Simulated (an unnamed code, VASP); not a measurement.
## Cr in VASP and in the unnamed code

```
Cr
1.0
     2.71400    0.02714    0.00000
    -1.33350    2.33682    0.00000
     0.00000    0.00000    4.41000
Cr
2
Direct
  0.66667 0.33333 0.75000
  0.33333 0.66667 0.25000
```

Alike in both runs: task single point; functional PBEsol; k mesh 9 × 9 × 5; occupations fermi-dirac, width 0.05 eV; collinear spin.

|  | VASP | unnamed code |
| --- | --- | --- |
| version | VASP 6.6.1 | unnamed code |
| potentials or method | VASP PAW PBE potentials, release 64 (Cr_pv) | unnamed-code PAW |
| plane-wave cutoff (eV) | 520 | 420 |
| valence electrons in the cell | 24 | 28 |

The unnamed code gave:

| Item | Value |
| --- | --- |
| gap on the k mesh at the Fermi level (eV) | none |
| rms of the force components (eV/Å) | 0.025 |
| net moment per atom (μB) | 0.72 |
| size of the moment on the site where the two differ most (μB) | 0.66 |

**Question.** Estimate VASP's values.

**Answer.** gap on the k mesh at the Fermi level (eV): none; rms of the force components (eV/Å): 0.025; net moment per atom (μB): 0.76; size of the moment on the site where the two differ most (μB): 0.70.

VASP's potentials were made for PBE, not for PBEsol. Site moments also hang on the region over which each program counts them. Atom by atom the forces differ by 0.000 eV/Å (rms over components). A gap of «none» marks a metal or a gap that the smearing closes. VASP's potentials hold 24 valence electrons a cell and the unnamed code's 28, so a difference there can come from the potentials and not from the codes.

Noted on the unnamed code's run: the cell as given lies far from equilibrium.

Time and hardware:

- unnamed code: 25 s of wall time on 2 threads of an Arm Neoverse V1, started by `dft run input.yaml --threads 2 --pin off --max-ram 5632MiB --backend cpu --events-out ev --progress --plain --runs-dir out`.

Each time is that of a single run on a shared host, so it is rough. A run may also have computed things that aren't shown. The unnamed code was a development build. These times show the scale of the cost.
